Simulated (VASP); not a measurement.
# Ir (P6_3/mmc) in VASP: a series of runs

The runs below take Ir through single point, with r2SCAN.

Program: VASP 6.6.1. These are calculated values, not measurements. Logs are shortened: lines on timing, memory, paths and dates and some standing lists are left out, and cuts for length are marked.

## 1. The cell of the first run

Symmetry: P6_3/mmc, No. 194, hexagonal system. Conventional cell: a = 3.943 Å, b = 3.943 Å, c = 6.302 Å, α = 90.00°, β = 90.00°, γ = 120.00°. Within 3.2 Å of Ir (site symmetry 3m) lie 4 Ir at 2.40 Å.

## 2. Single point, r2SCAN

Input file POSCAR:

```
Ir
1.0
    3.9434670296      0.0000000000      0.0000000000
   -1.9717335148      3.4151426266      0.0000000000
    0.0000000000      0.0000000000      6.3024427224
Ir
4
Direct
    0.3333333333      0.6666666667      0.0593621636
    0.6666666667      0.3333333333      0.5593621636
    0.3333333333      0.6666666667      0.4406378364
    0.6666666667      0.3333333333      0.9406378364
```

Input file INCAR.step1:

```
  PREC = Accurate
  ENCUT = 520
  ISMEAR = 0
  SIGMA = 0.1
  LREAL = False
  LASPH = True
  NELM = 80
  NBANDS = 26
  GGA = PE
  ALGO = Normal
  EDIFF = 1E-4
  LWAVE = True
  LCHARG = False
```

Input file INCAR.step2:

```
  PREC = Accurate
  ENCUT = 520
  EDIFF = 1E-6
  ISMEAR = 0
  SIGMA = 0.1
  LREAL = False
  LASPH = True
  NELM = 80
  ALGO = Normal
  ISIF = 2
  LWAVE = False
  LCHARG = False
  METAGGA = R2SCAN
  LMIXTAU = True
  NBANDS = 26
  ISTART = 1
```

Input file KPOINTS:

```
regular mesh
0
Gamma
  6 6 4
```

Potentials or basis: VASP PAW PBE potentials, release 64 (Ir).

The run is started by

```bash
cat potpaw_PBE.64/Ir/POTCAR > POTCAR
cp INCAR.step1 INCAR
mpirun -np 1 vasp_std > vasp.out
cp INCAR.step2 INCAR
mpirun -np 1 vasp_std > vasp.out
```

OUTCAR:

```text
PREC = Accurate
   ENCUT = 520
   EDIFF = 1E-6
   ISMEAR = 0
   LREAL = False
   LASPH = True
   NELM = 80
   ISIF = 2
   METAGGA = R2SCAN
   ISTART = 1

 ion  position               nearest neighbor table
   1  0.333  0.667  0.059-   4 2.40   4 2.40   4 2.40   3 2.40
   2  0.667  0.333  0.559-   3 2.40   3 2.40   3 2.40   4 2.40
   3  0.333  0.667  0.441-   2 2.40   2 2.40   2 2.40   1 2.40
   4  0.667  0.333  0.941-   1 2.40   1 2.40   1 2.40   2 2.40

  LATTYP: Found a hexagonal cell.
 ALAT       =     3.9434670296
 C/A-ratio  =     1.5981984064

  Lattice vectors:

 A1 = (   3.9434670296,   0.0000000000,   0.0000000000)
 A2 = (  -1.9717335148,   3.4151426266,   0.0000000000)
 A3 = (   0.0000000000,   0.0000000000,   6.3024427224)

Analysis of symmetry for initial positions (statically):
=====================================================================
 Subroutine PRICEL returns:
 Original cell was already a primitive cell.

 Routine SETGRP: Setting up the symmetry group for a
 hexagonal supercell.

 Subroutine GETGRP returns: Found 24 space group operations
 (whereof 12 operations were pure point group operations)
 out of a pool of 24 trial point group operations.

The static configuration has the point symmetry D_3d.
 The point group associated with its full space group is D_6h.

Analysis of symmetry for dynamics (positions and initial velocities):
=====================================================================
 Subroutine PRICEL returns:
 Original cell was already a primitive cell.

 Routine SETGRP: Setting up the symmetry group for a
 hexagonal supercell.

 Subroutine GETGRP returns: Found 24 space group operations
 (whereof 12 operations were pure point group operations)
 out of a pool of 24 trial point group operations.

The dynamic configuration has the point symmetry D_3d.
 The point group associated with its full space group is D_6h.

 Subroutine INISYM returns: Found 24 space group operations
 (whereof 12 operations are pure point group operations),
 and found     1 'primitive' translations

----------------------------------------------------------------------------------------

                                     Primitive cell

  volume of cell :      84.8782

  direct lattice vectors                    reciprocal lattice vectors
     3.943467030  0.000000000  0.000000000     0.253583964  0.146406770  0.000000000
    -1.971733515  3.415142627  0.000000000     0.000000000  0.292813539  0.000000000
     0.000000000  0.000000000  6.302442722     0.000000000  0.000000000  0.158668638

  length of vectors
     3.943467030  3.943467030  6.302442722     0.292813539  0.292813539  0.158668638

  position of ions in fractional coordinates (direct lattice)
     0.333333333  0.666666667  0.059362164
     0.666666667  0.333333333  0.559362164
     0.333333333  0.666666667  0.440637836
     0.666666667  0.333333333  0.940637836

  ion indices of the primitive-cell ions
   primitive index   ion index
                 1           1
                 2           2
                 3           3
                 4           4

----------------------------------------------------------------------------------------

 KPOINTS: regular mesh

Automatic generation of k-mesh.
 Grid dimensions read from file:
 generate k-points for:    6    6    4

 Generating k-lattice:

  Cartesian coordinates                     Fractional coordinates (reciprocal lattice)
     0.042263994  0.024401128  0.000000000     0.166666667  0.000000000  0.000000000
     0.000000000  0.048802257  0.000000000     0.000000000  0.166666667  0.000000000
     0.000000000  0.000000000  0.039667159     0.000000000  0.000000000  0.250000000

  Length of vectors
     0.048802257  0.048802257  0.039667159

  Shift w.r.t. Gamma in fractional coordinates (k-lattice)
     0.000000000  0.000000000  0.000000000

 Subroutine IBZKPT returns following result:
 ===========================================

 Found     21 irreducible k-points:

 Following reciprocal coordinates:
            Coordinates               Weight
  0.000000  0.000000  0.000000      1.000000
  0.166667  0.000000  0.000000      6.000000
  0.333333 -0.000000  0.000000      6.000000
  0.500000  0.000000  0.000000      3.000000
  0.166667  0.166667  0.000000      6.000000
  0.333333  0.166667  0.000000     12.000000
[... 13 lines left out ...]
  0.333333  0.166667  0.500000     12.000000
  0.333333  0.333333  0.500000      2.000000
   k-points           NKPTS =     21   k-points in BZ     NKDIM =     21   number of bands    NBANDS=     26
   number of dos      NEDOS =    301   number of ions     NIONS =      4
   total plane-waves  NPLWV =  43200
   dimension x,y,z NGX =    30 NGY =   30 NGZ =   48
   dimension x,y,z NGXF=    60 NGYF=   60 NGZF=   96
   ions per type =               4
   NGX,Y,Z   is equivalent  to a cutoff of  12.65, 12.65, 12.66 a.u.
   NGXF,Y,Z  is equivalent  to a cutoff of  25.29, 25.29, 25.32 a.u.
 SYSTEM =  unknown system
   PREC   = accura    normal or accurate (medium, high low for compatibility)
   ISTART =      1    job   : 0-new  1-cont  2-samecut
   ICHARG =      0    charge: 1-file 2-atom 10-const
   ISPIN  =      1    spin polarized calculation?
   LNONCOLLINEAR =      F non collinear calculations
   LSORBIT =      F    spin-orbit coupling
   LASPH  =      T    aspherical Exc in radial PAW
   ENCUT  =  520.0 eV  38.22 Ry    6.18 a.u.   7.33  7.33 11.72*2*pi/ulx,y,z
   NELM   =     80;   NELMIN=  2; NELMDL=  0     # of ELM steps
   EDIFF  = 0.1E-05   stopping-criterion for ELM
   LREAL  =      F    real-space projection
   EDIFFG = 0.1E-04   stopping-criterion for IOM
   NSW    =      0    number of steps for IOM
   IBRION =     -1    ionic relax: 0-MD 1-quasi-New 2-CG
   NFREE  =      0    steps in history (QN), initial steepest desc. (CG)
   ISIF   =      2    stress and relaxation
   ISYM   =      2    0-nonsym 1-usesym 2-fastsym
   POTIM  = 0.5000    time-step for ionic-motion
   TEBEG  =    0.0;   TEEND  =   0.0 temperature during run
   PSTRESS=    0.0 pullay stress
   NELECT =      36.0000    total number of electrons
   NUPDOWN=      -1.0000    fix difference up-down
   EMIN   =  10.00;   EMAX   =-10.00  energy-range for DOS
   EFERMI =   0.00;   METHOD = LEGACY
   ISMEAR =     0;   SIGMA  =   0.10  broadening in eV -4-tet -1-fermi 0-gaus
   EFERMI_NEDOS =   21; number of points for ismear=-14 and -15
   IALGO  =     38    algorithm
   IMIX   =      4    mixing-type and parameters
     AMIX     =   0.40;   BMIX     =  1.00
     AMIX_MAG =   1.60;   BMIX_MAG =  1.00
  volume/ion in A,a.u.               =      21.22       143.20
  Fermi-wavevector in a.u.,A,eV,Ry     =   1.230015  2.324391 20.584750  1.512936
  Thomas-Fermi vector in A             =   2.364880
   LORBIT       =      0    0 simple, 1 ext, 2 COOP (PROOUT), +10 PAW based schemes
   METAGGA = R2SCAN    functional components
   LHFCALC =     F    Hartree Fock is set to
   AEXX    =    0.0000 exact exchange contribution
   IVDW    =     0    specifies the selected vdW correction
   LEPSILON=     F    determine dielectric tensor
   LRPA    =     F    only Hartree local field effects (RPA)
 non-spin polarized calculation
 Gauss-broadening in eV      SIGMA  =   0.10
  energy-cutoff  :      520.00
  volume of cell :       84.88
 maximum number of plane-waves:      2321
 NGX is ok and might be reduce to    30
   NGX = 15   NGY = 15   NGZ = 23

 number of electron      36.0000001 magnetization

 Free energy of the ion-electron system (eV)
  ---------------------------------------------------
  ext. energy  EPLUGINS =         0.00000000
  ---------------------------------------------------
  free energy    TOTEN  =      -205.23891965 eV

  energy without entropy =     -205.19627145  energy(sigma->0) =     -205.21759555

 E-fermi :   5.2458     XC(G=0): -12.0985

 val. band max:        5.2340593054   @ k =   0.5000   0.0000   0.2500
 cond. band min:       5.2780923395   @ k =   0.3333  -0.0000   0.0000
 fundamental gap:      0.0440330341
 Fermi energy:         5.2458119166

 k-point     1 :       0.0000    0.0000    0.0000
  band No.  band energies     occupation
      1      -3.1537      2.00000
      2      -0.8768      2.00000
      3      -0.5208      2.00000
      4      -0.5208      2.00000
      5      -0.1248      2.00000
      6      -0.1248      2.00000
[... 18 lines left out ...]
     25      14.1159      0.00000
     26      14.9222      0.00000

 k-point     2 :       0.1667    0.0000    0.0000
  band No.  band energies     occupation
      1      -2.7334      2.00000
      2      -0.9365      2.00000
      3      -0.6439      2.00000
      4      -0.5663      2.00000
      5      -0.3637      2.00000
      6       0.1721      2.00000
[... 18 lines left out ...]
     25      12.5885      0.00000
     26      15.0800      0.00000

 k-point     3 :       0.3333   -0.0000    0.0000
  band No.  band energies     occupation
      1      -1.7081      2.00000
      2      -1.1953      2.00000
      3      -0.6192      2.00000
      4      -0.5112      2.00000
      5      -0.0811      2.00000
      6      -0.0535      2.00000
[... 18 lines left out ...]
     25      10.2352      0.00000
     26      11.2068      0.00000

 k-point     4 :       0.5000    0.0000    0.0000
  band No.  band energies     occupation
      1      -1.0973      2.00000
      2      -0.9948      2.00000
      3      -0.8535      2.00000
      4      -0.4582      2.00000
      5      -0.1711      2.00000
      6       0.0303      2.00000
[... 18 lines left out ...]
     25       8.6241      0.00000
     26       9.0167      0.00000
[... 409 lines left out ...]
      1      -1.0237      2.00000
      2      -1.0237      2.00000
      3      -0.5352      2.00000
      4      -0.5352      2.00000
      5      -0.2371      2.00000
      6      -0.2371      2.00000
[... 18 lines left out ...]
     25      11.7372      0.00000
     26      11.7372      0.00000

 k-point    20 :       0.3333    0.1667    0.5000
  band No.  band energies     occupation
      1      -0.7037      2.00000
      2      -0.7037      2.00000
      3      -0.2901      2.00000
      4      -0.2901      2.00000
      5      -0.0249      2.00000
      6      -0.0249      2.00000
[... 18 lines left out ...]
     25      10.0627      0.00000
     26      10.0627      0.00000

 k-point    21 :       0.3333    0.3333    0.5000
  band No.  band energies     occupation
      1      -0.8476      2.00000
      2      -0.8476      2.00000
      3      -0.1852      2.00000
      4      -0.1852      2.00000
      5       0.0999      2.00000
      6       0.0999      2.00000
[... 18 lines left out ...]
     25       8.3666      0.00000
     26       8.3666      0.00000

------------------------ aborting loop because EDIFF is reached ----------------------------------------

  FORCE on cell =-STRESS in cart. coord.  units (eV):
  Direction    XX          YY          ZZ          XY          YZ          ZX
  --------------------------------------------------------------------------------------
  -------------------------------------------------------------------------------------
  Total        0.1706909      0.1706909      0.1370827      0.0000000      0.0000000     -0.0000000
  in kB        3.2219963      3.2219963      2.5876005      0.0000000      0.0000000     -0.0000000
  external PRESSURE =       3.0105310 kB  Pullay stress =       0.0000000 kB

 VOLUME and BASIS-vectors are now :
 -----------------------------------------------------------------------------
  energy-cutoff  :      520.00
  volume of cell :       84.88
      direct lattice vectors                 reciprocal lattice vectors
     3.943467030  0.000000000  0.000000000     0.253583964  0.146406770  0.000000000
    -1.971733515  3.415142627  0.000000000     0.000000000  0.292813539  0.000000000
     0.000000000  0.000000000  6.302442722     0.000000000  0.000000000  0.158668638

 POSITION                                       TOTAL-FORCE (eV/Angst)
 -----------------------------------------------------------------------------------
     -0.00000      2.27676      0.37413         0.000000     -0.000000      0.014009
      1.97173      1.13838      3.52535         0.000000      0.000000      0.014009
     -0.00000      2.27676      2.77709        -0.000000     -0.000000     -0.014009
      1.97173      1.13838      5.92832        -0.000000      0.000000     -0.014009
 -----------------------------------------------------------------------------------
    total drift:                               -0.000000      0.000000     -0.000000

  FREE ENERGIE OF THE ION-ELECTRON SYSTEM (eV)
  ---------------------------------------------------
  free  energy   TOTEN  =      -205.2389196466 eV

  energy  without entropy=     -205.1962714531  energy(sigma->0) =     -205.21759555
```

Run time: 91 s. Hardware: 1 thread of AMD EPYC 9R45 (Zen 5), shared host; peak memory 0.19 GiB.

What came out:

* Free energy: -205.2389 eV
* Pressure: 0.3 GPa
* Largest force: 0.014 eV/Å
* Band gap on the k mesh: zero (band 18 reaches 5.51 eV, above the bottom of band 19 at 5.03 eV)

Forces in eV/Å, atoms in the order of the input:
```
Ir   0.000  0.000  0.014
Ir   0.000  0.000  0.014
Ir   0.000  0.000 -0.014
Ir   0.000  0.000 -0.014
```

Caveat: the PAW data sets were made with another functional, which shifts forces and pressure a little; spin-orbit coupling is left out, which moves the levels of the heavy elements.

## 3. Single point, r2SCAN

This run uses another cell than the first one, of 32.53 Å³/atom, 1.533 times its volume.

Input file POSCAR:

```
Ir
1.0
    4.4943869192      0.0000000000      0.0000000000
   -2.2471934596      3.8922532464      0.0000000000
    0.0000000000      0.0000000000      7.4382239622
Ir
4
Direct
    0.3333333333      0.6666666667      0.0630908785
    0.6666666667      0.3333333333      0.5630908785
    0.3333333333      0.6666666667      0.4369091215
    0.6666666667      0.3333333333      0.9369091215
```

Input file INCAR.step1:

```
SYSTEM = Ir
PREC = Accurate
ENCUT = 520
ISMEAR = 0
SIGMA = 0.1
LREAL = .FALSE.
LASPH = .TRUE.
NELM = 100
NBANDS = 26
GGA = PE
ALGO = Normal
EDIFF = 1E-4
LWAVE = .TRUE.
LCHARG = .FALSE.
```

Input file INCAR.step2:

```
SYSTEM = Ir
PREC = Accurate
ENCUT = 520
EDIFF = 1E-6
ISMEAR = 0
SIGMA = 0.1
LREAL = .FALSE.
LASPH = .TRUE.
NELM = 100
ALGO = Normal
ISIF = 2
LWAVE = .FALSE.
LCHARG = .FALSE.
METAGGA = R2SCAN
LMIXTAU = .TRUE.
NBANDS = 26
ISTART = 1
```

Input file KPOINTS:

```
regular mesh
0
G
  6 6 4
  0 0 0
```

Potentials or basis: VASP PAW PBE potentials, release 64 (Ir).

The run is started by

```bash
cat potpaw_PBE.64/Ir/POTCAR > POTCAR
cp INCAR.step1 INCAR
mpirun -np 1 vasp_std > vasp.out
cp INCAR.step2 INCAR
mpirun -np 1 vasp_std > vasp.out
```

It took 4.1 min on 1 thread of AMD EPYC 9R45 (Zen 5), shared host; peak memory 0.26 GiB.

Results (log left out):

| Item | Value |
| --- | --- |
| Free energy | -199.0793 eV |
| Pressure | -28.0 GPa |
| Largest force | 0.147 eV/Å |
| Band gap on the k mesh | zero (band 18 reaches 1.31 eV, above the bottom of band 19 at 1.04 eV) |

Forces on the atoms (eV/Å):
```
Ir   0.000  0.000 -0.147
Ir   0.000  0.000 -0.147
Ir   0.000  0.000  0.147
Ir   0.000  0.000  0.147
```

Stress tensor (GPa, compression positive):
```
-27.68   0.00   0.00
  0.00 -27.68   0.00
  0.00   0.00 -28.59
```

Levels at points of the mesh, in eV from the Fermi level:
```tsv
k point	band 16	band 17	band 18	band 19	band 20	band 21
(0.00, 0.00, 0.00)	-0.77	-0.77	-0.58	0.14	0.14	0.25
(0.50, 0.00, 0.00)	-0.72	-0.51	-0.13	0.25	0.42	0.49
(0.00, 0.00, 0.50)	-0.82	-0.82	-0.82	0.15	0.15	0.15
(0.50, 0.00, 0.50)	-0.93	0.02	0.02	0.12	0.12	0.62
```

Caveat: the PAW data sets were made with another functional, which shifts forces and pressure a little; spin-orbit coupling is left out, which moves the levels of the heavy elements.
